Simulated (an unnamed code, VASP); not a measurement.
**TaSi2 in VASP and in the unnamed code**

```
Ta Si
1.0
     4.66047    0.00000    0.00000
    -2.33023    4.03608    0.00000
     0.00000    0.00000    6.22702
Ta Si
3 6
Cartesian
  2.3302 0.0000 0.0000
  1.1651 2.0180 4.1513
  -1.1651 2.0180 2.0757
  0.0000 1.2776 0.0000
  3.5540 0.6388 4.1513
  1.2238 3.3973 2.0757
  2.3302 2.7585 0.0000
  -1.2238 3.3973 4.1513
  1.1064 0.6388 2.0757
```

Change from the starting cell: strain -0.025 along x and y, -0.050 along z, atoms carried along.

Alike in both runs: task single point; functional r2SCAN; k mesh 12 × 12 × 6; occupations gaussian, width 0.15 eV; no spin polarisation.

```csv
,VASP,unnamed code
version,VASP 6.6.1,unnamed code
potentials or method,"VASP PAW PBE potentials, release 64 (Ta_pv, Si)","scalar-relativistic, plane waves, PAW"
plane-wave cutoff (eV),550,500
valence electrons in the cell,57,63
```

The unnamed code gave:

| Item | Value |
| --- | --- |
| gap on the k mesh at the Fermi level (eV) | none |
| pressure (GPa) | 26.1 |
| traceless stress, the component that is largest in VASP (GPa) | 11.80 |
| rms of the force components (eV/Å) | 0.045 |

Problem. Which values does VASP return?

Solution. gap on the k mesh at the Fermi level (eV): none; pressure (GPa): 26.5; traceless stress, the component that is largest in VASP (GPa): 11.69; rms of the force components (eV/Å): 0.051.

VASP's potentials were made for PBE, not for r2SCAN. Atom by atom the forces differ by 0.007 eV/Å (rms over components). A gap of «none» marks a metal or a gap that the smearing closes. VASP's potentials hold 57 valence electrons a cell and the unnamed code's 63, so a difference there can come from the potentials and not from the codes.

Neither program's run includes spin-orbit coupling.

How long it took:

- unnamed code: 29 s of wall time on 2 threads of an Intel Xeon Platinum 8259CL (Skylake/Cascade Lake), started by `dft run input.yaml --threads 2 --pin off --max-ram 5120MiB --backend cpu --events-out ev --progress --plain --runs-dir out`.

Each run was timed once on a shared host, so it is rough. A run may also have computed things that aren't shown. The unnamed code was a development build.
